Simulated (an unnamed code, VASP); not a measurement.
**One calculation of TiAs, two programs**

INCAR

```
SYSTEM = TiAs
PREC = Accurate
ENCUT = 500
EDIFF = 1E-7
ISMEAR = 0
SIGMA = 0.1
LREAL = .False.
LASPH = .True.
NELM = 120
ALGO = Normal
ISIF = 3
LWAVE = .False.
LCHARG = .False.
GGA = PE
IVDW = 12
IBRION = 2
NSW = 90
EDIFFG = -0.04
GGA_COMPAT = .False.
NELMIN = 4
```

Contents of KPOINTS:

```
regular mesh
0
Gamma
  6 6 6
  0 0 0
```

POSCAR

```
TiAs
1.0
    1.8108664018     -2.4284437644      0.0000000000
    1.8108664018      2.4284437644      0.0000000000
    0.0000000000      0.0000000000      3.5650845252
Ti As
1 1
Direct
    0.0000000000      0.0000000000      0.0000000000
    0.5000000000      0.5000000000      0.5000000000
```

Input for the unnamed code:

```yaml
crystal:
  lattice:
    - [1.8108664018, -2.4284437644, 0.0]
    - [1.8108664018, 2.4284437644, 0.0]
    - [0.0, 0.0, 3.5650845252]
  atoms:
    - { symbol: Ti, position: [0.0, 0.0, 0.0] }
    - { symbol: As, position: [0.5, 0.5, 0.5] }
basis:
  ecutwfc: 420
kpoints:
  mp_grid: { grid: [6, 6, 6] }
hamiltonian:
  xc: pbe
  dispersion: d3bj
scf:
  occupations: { method: gaussian, width: 0.1 }
  lower_state_search: "off"
output:
  forces: true
  stress: true
  eigenvalues: true
relax:
  adjacent_minimum: "off"
  f_tol: 0.04
  max_steps: 70
  cell: { stress_tol: 0.4 }
```

Alike in both runs: task relaxation of cell and atoms; functional PBE; dispersion D3(BJ); k mesh 6 × 6 × 6; occupations gaussian, width 0.1 eV; no spin polarisation.

```csv
,VASP,unnamed code
version,VASP 6.6.1,unnamed code
potentials or method,"VASP PAW PBE potentials, release 64 (Ti_sv, As)","scalar-relativistic, plane waves, PAW"
plane-wave cutoff (eV),500,420
valence electrons in the cell,17,27
```

|  | VASP | unnamed code | unnamed code less VASP |
| --- | --- | --- | --- |
| gap on the k mesh at the Fermi level, each at its own relaxed structure (eV) | none | none | - |
| relaxed volume (Å³/atom) | 15.78 | 15.75 | -0.031 |
| relaxed length of the cell vector where the two differ most in proportion (Å) | 3.557 | 3.550 | -0.0073 |

A gap of «none» marks a metal or a gap that the smearing closes. VASP's potentials hold 17 valence electrons a cell and the unnamed code's 27, so a difference there can come from the potentials and not from the codes.

The k mesh is coarse, so the values compare programs but aren't converged.

How long it took:

- unnamed code: 5.6 s of wall time on 1 thread of an Intel Xeon Platinum 8488C (Sapphire Rapids), started by `dft run input.yaml --threads 1 --pin off --max-ram 2048MiB --backend cpu --events-out ev --progress --plain --runs-dir out`.

Each time is that of a single run on a shared host, so it is rough. The unnamed code's time covers its whole relaxation, of 4 steps. The unnamed code was a development build. These times show the scale of the cost.
